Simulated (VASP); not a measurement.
# C (Im-3m) in VASP: single point with PBE

Aim: the single point of C with PBE.

Everything below comes from runs of VASP 6.6.1. Logs are shortened: lines on timing, memory, paths and dates and some standing lists are left out, and cuts for length are marked.

## Step 1: The cell of the first run

The structure is cubic, space group Im-3m (No. 229). The conventional cell has a = 2.368 Å, b = 2.368 Å, c = 2.368 Å, α = 90.00°, β = 90.00°, γ = 90.00°. C (site symmetry m-3m) has 14 C at 2.05 to 2.37 Å within 2.7 Å.

## Step 2: Single point, PBE

File INCAR:

```
SYSTEM = C
  PREC = Accurate
  ENCUT = 600
  EDIFF = 1E-6
  ISMEAR = -1
  SIGMA = 0.03
  LREAL = .False.
  LASPH = .True.
  NELM = 120
  ALGO = Normal
  ISIF = 2
  LWAVE = .False.
  LCHARG = .False.
  GGA = PE
  NBANDS = 8
  GGA_COMPAT = .False.
```

File KPOINTS:

```
regular mesh
0
Gamma
  16 16 16
  0 0 0
```

File POSCAR:

```
C
1.0
   -1.1840853012      1.1840853012      1.1840853012
    1.1840853012     -1.1840853012      1.1840853012
    1.1840853012      1.1840853012     -1.1840853012
C
1
Direct
    0.0000000000      0.0000000000      0.0000000000
```

Potentials or basis: VASP PAW PBE potentials, release 64 (C).

The run is started by

```console
cat potpaw_PBE.64/C/POTCAR > POTCAR
mpirun -np 1 vasp_std > vasp.out
```

OUTCAR:

```text
SYSTEM = C
   PREC = Accurate
   ENCUT = 600
   EDIFF = 1E-6
   ISMEAR = -1
   LREAL = .False.
   LASPH = .True.
   NELM = 120
   ISIF = 2
   GGA = PE

 ion  position               nearest neighbor table
   1  0.000  0.000  0.000-

  LATTYP: Found a body centered cubic cell.
 ALAT       =     2.3681706024

  Lattice vectors:

 A1 = (  -1.1840853012,   1.1840853012,   1.1840853012)
 A2 = (   1.1840853012,  -1.1840853012,   1.1840853012)
 A3 = (   1.1840853012,   1.1840853012,  -1.1840853012)

Analysis of symmetry for initial positions (statically):
=====================================================================
 Subroutine PRICEL returns:
 Original cell was already a primitive cell.

 Routine SETGRP: Setting up the symmetry group for a
 body centered cubic supercell.

 Subroutine GETGRP returns: Found 48 space group operations
 (whereof 48 operations were pure point group operations)
 out of a pool of 48 trial point group operations.

The static configuration has the point symmetry O_h .

Analysis of symmetry for dynamics (positions and initial velocities):
=====================================================================
 Subroutine PRICEL returns:
 Original cell was already a primitive cell.

 Routine SETGRP: Setting up the symmetry group for a
 body centered cubic supercell.

 Subroutine GETGRP returns: Found 48 space group operations
 (whereof 48 operations were pure point group operations)
 out of a pool of 48 trial point group operations.

The dynamic configuration has the point symmetry O_h .

 Subroutine INISYM returns: Found 48 space group operations
 (whereof 48 operations are pure point group operations),
 and found     1 'primitive' translations

----------------------------------------------------------------------------------------

                                     Primitive cell

  volume of cell :       6.6406

  direct lattice vectors                    reciprocal lattice vectors
    -1.184085301  1.184085301  1.184085301     0.000000000  0.422266875  0.422266875
     1.184085301 -1.184085301  1.184085301     0.422266875  0.000000000  0.422266875
     1.184085301  1.184085301 -1.184085301     0.422266875  0.422266875  0.000000000

  length of vectors
     2.050895902  2.050895902  2.050895902     0.597175542  0.597175542  0.597175542

  position of ions in fractional coordinates (direct lattice)
     0.000000000  0.000000000  0.000000000

  ion indices of the primitive-cell ions
   primitive index   ion index
                 1           1

----------------------------------------------------------------------------------------

 KPOINTS: regular mesh

Automatic generation of k-mesh.
 Grid dimensions read from file:
 generate k-points for:   16   16   16

 Generating k-lattice:

  Cartesian coordinates                     Fractional coordinates (reciprocal lattice)
     0.000000000  0.026391680  0.026391680     0.062500000  0.000000000  0.000000000
     0.026391680  0.000000000  0.026391680     0.000000000  0.062500000  0.000000000
     0.026391680  0.026391680  0.000000000     0.000000000  0.000000000  0.062500000

  Length of vectors
     0.037323471  0.037323471  0.037323471

  Shift w.r.t. Gamma in fractional coordinates (k-lattice)
     0.000000000  0.000000000  0.000000000

 Subroutine IBZKPT returns following result:
 ===========================================

 Found    145 irreducible k-points:

 Following reciprocal coordinates:
            Coordinates               Weight
  0.000000  0.000000  0.000000      1.000000
  0.062500  0.000000  0.000000     12.000000
  0.125000  0.000000  0.000000     12.000000
  0.187500  0.000000  0.000000     12.000000
  0.250000  0.000000  0.000000     12.000000
  0.312500  0.000000  0.000000     12.000000
[... 16 lines left out ...]
  0.187500  0.187500  0.000000     24.000000
  0.250000  0.187500  0.000000     48.000000
 [... further k-points ...]
   k-points           NKPTS =    145   k-points in BZ     NKDIM =    145   number of bands    NBANDS=      8
   number of dos      NEDOS =    301   number of ions     NIONS =      1
   total plane-waves  NPLWV =   4096
   dimension x,y,z NGX =    16 NGY =   16 NGZ =   16
   dimension x,y,z NGXF=    32 NGYF=   32 NGZF=   32
   ions per type =               1
   NGX,Y,Z   is equivalent  to a cutoff of  12.97, 12.97, 12.97 a.u.
   NGXF,Y,Z  is equivalent  to a cutoff of  25.94, 25.94, 25.94 a.u.
 SYSTEM =  C
   PREC   = accura    normal or accurate (medium, high low for compatibility)
   ISTART =      0    job   : 0-new  1-cont  2-samecut
   ICHARG =      2    charge: 1-file 2-atom 10-const
   ISPIN  =      1    spin polarized calculation?
   LNONCOLLINEAR =      F non collinear calculations
   LSORBIT =      F    spin-orbit coupling
   LASPH  =      T    aspherical Exc in radial PAW
   ENCUT  =  600.0 eV  44.10 Ry    6.64 a.u.   4.10  4.10  4.10*2*pi/ulx,y,z
   NELM   =    120;   NELMIN=  2; NELMDL= -5     # of ELM steps
   EDIFF  = 0.1E-05   stopping-criterion for ELM
   LREAL  =      F    real-space projection
   EDIFFG = 0.1E-04   stopping-criterion for IOM
   NSW    =      0    number of steps for IOM
   IBRION =     -1    ionic relax: 0-MD 1-quasi-New 2-CG
   NFREE  =      0    steps in history (QN), initial steepest desc. (CG)
   ISIF   =      2    stress and relaxation
   ISYM   =      2    0-nonsym 1-usesym 2-fastsym
   POTIM  = 0.5000    time-step for ionic-motion
   TEBEG  =    0.0;   TEEND  =   0.0 temperature during run
   PSTRESS=    0.0 pullay stress
   NELECT =       4.0000    total number of electrons
   NUPDOWN=      -1.0000    fix difference up-down
   EMIN   =  10.00;   EMAX   =-10.00  energy-range for DOS
   EFERMI =   0.00;   METHOD = LEGACY
   ISMEAR =    -1;   SIGMA  =   0.03  broadening in eV -4-tet -1-fermi 0-gaus
   EFERMI_NEDOS =   21; number of points for ismear=-14 and -15
   IALGO  =     38    algorithm
   IMIX   =      4    mixing-type and parameters
     AMIX     =   0.40;   BMIX     =  1.00
     AMIX_MAG =   1.60;   BMIX_MAG =  1.00
  volume/ion in A,a.u.               =       6.64        44.81
  Fermi-wavevector in a.u.,A,eV,Ry     =   1.382585  2.612707 26.008098  1.911541
  Thomas-Fermi vector in A             =   2.507263
   LORBIT       =      0    0 simple, 1 ext, 2 COOP (PROOUT), +10 PAW based schemes
   GGA     = PE    functional components
   LHFCALC =     F    Hartree Fock is set to
   AEXX    =    0.0000 exact exchange contribution
   IVDW    =     0    specifies the selected vdW correction
   LEPSILON=     F    determine dielectric tensor
   LRPA    =     F    only Hartree local field effects (RPA)
 non-spin polarized calculation
  energy-cutoff  :      600.00
  volume of cell :        6.64
 maximum number of plane-waves:       236
   NGX =  9   NGY =  9   NGZ =  9

 number of electron       4.0000000 magnetization

 Free energy of the ion-electron system (eV)
  ---------------------------------------------------
  ext. energy  EPLUGINS =         0.00000000
  ---------------------------------------------------
  free energy    TOTEN  =        -4.86752040 eV

  energy without entropy =       -4.86596369  energy(sigma->0) =       -4.86674205

 E-fermi :   8.5821     XC(G=0): -13.1555

 val. band max:        8.5645907282   @ k =  -0.4375   0.4375   0.3125
 cond. band min:       8.5959928106   @ k =  -0.3125   0.3125   0.0625
 fundamental gap:      0.0314020823
 Fermi energy:         8.5821336589

 k-point     1 :       0.0000    0.0000    0.0000
  band No.  band energies     occupation
      1     -11.1104      2.00000
      2      17.7079      0.00000
      3      17.7079      0.00000
      4      17.7079      0.00000
      5      41.9129      0.00000
      6      41.9129      0.00000
      7      41.9129      0.00000
      8      44.2214      0.00000

 k-point     2 :       0.0625    0.0000    0.0000
  band No.  band energies     occupation
      1     -10.9346      2.00000
      2      17.2773      0.00000
      3      17.4629      0.00000
      4      17.6581      0.00000
      5      40.5555      0.00000
      6      40.6917      0.00000
      7      42.5318      0.00000
      8      44.2339      0.00000

 k-point     3 :       0.1250    0.0000    0.0000
  band No.  band energies     occupation
      1     -10.4081      2.00000
      2      16.0051      0.00000
      3      16.8104      0.00000
      4      17.5138      0.00000
      5      37.4768      0.00000
      6      38.5268      0.00000
      7      43.8142      0.00000
      8      44.1889      0.00000

 k-point     4 :       0.1875    0.0000    0.0000
  band No.  band energies     occupation
      1      -9.5329      2.00000
      2      13.9790      0.00000
      3      15.9350      0.00000
      4      17.2921      0.00000
      5      34.8186      0.00000
      6      36.4473      0.00000
      7      43.1760      0.00000
      8      44.1474      0.00000

 k-point     5 :       0.2500    0.0000    0.0000
  band No.  band energies     occupation
      1      -8.3126      2.00000
      2      11.3886      0.00000
      3      15.0202      0.00000
      4      17.0233      0.00000
      5      32.9136      0.00000
      6      34.6762      0.00000
      7      43.1421      0.00000
      8      44.0958      0.00000

 k-point     6 :       0.3125    0.0000    0.0000
  band No.  band energies     occupation
      1      -6.7535      2.00000
      2       8.4827      1.92975
      3      14.2018      0.00000
      4      16.7485      0.00000
      5      31.6555      0.00000
      6      33.2749      0.00000
      7      43.6496      0.00000
      8      44.0351      0.00000

 k-point     7 :       0.3750    0.0000    0.0000
  band No.  band energies     occupation
      1      -4.8655      2.00000
      2       5.4883      2.00000
      3      13.5673      0.00000
      4      16.5123      0.00000
      5      30.8834      0.00000
      6      32.2652      0.00000
      7      43.9757      0.00000
      8      44.5514      0.00000

 k-point     8 :       0.4375    0.0000    0.0000
  band No.  band energies     occupation
      1      -2.6657      2.00000
      2       2.5708      2.00000
      3      13.1688      0.00000
      4      16.3533      0.00000
      5      30.4700      0.00000
      6      31.6568      0.00000
      7      43.9313      0.00000
      8      45.5341      0.00000

 k-point     9 :       0.5000    0.0000    0.0000
  band No.  band energies     occupation
      1      -0.3187      2.00000
      2      -0.0237      2.00000
      3      13.0331      0.00000
      4      16.2973      0.00000
      5      30.3404      0.00000
      6      31.4537      0.00000
      7      43.9155      0.00000
      8      46.0057      0.00000

 k-point    10 :       0.0625    0.0625    0.0000
  band No.  band energies     occupation
      1     -10.5835      2.00000
      2      16.4345      0.00000
      3      17.1207      0.00000
      4      17.4396      0.00000
      5      38.4968      0.00000
      6      38.9659      0.00000
      7      43.2912      0.00000
      8      43.4524      0.00000
[... 78 lines left out ...]
 k-point    18 :       0.1875    0.1250    0.0000
  band No.  band energies     occupation
      1      -7.7913      2.00000
      2      11.4052      0.00000
      3      13.7426      0.00000
      4      16.2725      0.00000
      5      33.2482      0.00000
      6      34.4382      0.00000
      7      42.7957      0.00000
      8      43.9200      0.00000

 k-point    19 :       0.2500    0.1250    0.0000
  band No.  band energies     occupation
      1      -6.2360      2.00000
      2       8.7767      0.00304
      3      12.6610      0.00000
      4      15.8803      0.00000
      5      32.4117      0.00000
      6      33.7515      0.00000
      7      42.4769      0.00000
      8      44.6479      0.00000

 k-point    20 :       0.3125    0.1250    0.0000
  band No.  band energies     occupation
      1      -4.3535      2.00000
      2       5.8974      2.00000
      3      11.9076      0.00000
      4      15.5565      0.00000
      5      31.8488      0.00000
      6      33.3665      0.00000
      7      42.3202      0.00000
      8      45.3361      0.00000

 k-point    21 :       0.3750    0.1250    0.0000
  band No.  band energies     occupation
      1      -2.1609      2.00000
      2       3.0300      2.00000
      3      11.4577      0.00000
      4      15.3425      0.00000
      5      31.5163      0.00000
      6      33.1854      0.00000
      7      42.2820      0.00000
      8      45.8943      0.00000

 k-point    22 :       0.4375    0.1250    0.0000
  band No.  band energies     occupation
      1       0.2297      2.00000
      2       0.4032      2.00000
      3      11.3076      0.00000
      4      15.2678      0.00000
      5      31.4055      0.00000
      6      33.1338      0.00000
      7      42.2811      0.00000
      8      46.1301      0.00000

 k-point    23 :       0.1875    0.1875    0.0000
  band No.  band energies     occupation
      1      -6.4080      2.00000
      2       9.9280      0.00000
      3      11.7460      0.00000
      4      15.7439      0.00000
      5      33.0890      0.00000
      6      33.7530      0.00000
      7      42.7931      0.00000
      8      44.0278      0.00000

 k-point    24 :       0.2500    0.1875    0.0000
  band No.  band energies     occupation
      1      -4.6935      2.00000
      2       7.7133      2.00000
      3      10.3042      0.00000
      4      15.3210      0.00000
      5      32.8955      0.00000
      6      33.6413      0.00000
      7      42.0250      0.00000
      8      45.1200      0.00000

 [... further k-points ...]

------------------------ aborting loop because EDIFF is reached ----------------------------------------

  FORCE on cell =-STRESS in cart. coord.  units (eV):
  Direction    XX          YY          ZZ          XY          YZ          ZX
  --------------------------------------------------------------------------------------
  -------------------------------------------------------------------------------------
  Total       -0.0045262     -0.0045262     -0.0045262      0.0000000      0.0000000      0.0000000
  in kB       -1.0920349     -1.0920349     -1.0920349      0.0000000      0.0000000      0.0000000
  external PRESSURE =      -1.0920349 kB  Pullay stress =       0.0000000 kB

 VOLUME and BASIS-vectors are now :
 -----------------------------------------------------------------------------
  energy-cutoff  :      600.00
  volume of cell :        6.64
      direct lattice vectors                 reciprocal lattice vectors
    -1.184085301  1.184085301  1.184085301     0.000000000  0.422266875  0.422266875
     1.184085301 -1.184085301  1.184085301     0.422266875  0.000000000  0.422266875
     1.184085301  1.184085301 -1.184085301     0.422266875  0.422266875  0.000000000

 POSITION                                       TOTAL-FORCE (eV/Angst)
 -----------------------------------------------------------------------------------
      0.00000      0.00000      0.00000        -0.000000     -0.000000     -0.000000
 -----------------------------------------------------------------------------------
    total drift:                                0.000000      0.000000     -0.000000

  FREE ENERGIE OF THE ION-ELECTRON SYSTEM (eV)
  ---------------------------------------------------
  free  energy   TOTEN  =        -4.8675204040 eV

  energy  without entropy=       -4.8659636877  energy(sigma->0) =       -4.86674205
```

It took 4 s on 1 thread of Intel Xeon 8481C, shared host; peak memory 0.11 GiB.

Results:

- Free energy: -4.8675 eV
- Pressure: -0.1 GPa
- Band gap on the k mesh: zero (bands 2 and 3 overlap by 14.05 eV)

The gap in the log of VASP goes by the Fermi energy; the results here count the filled bands.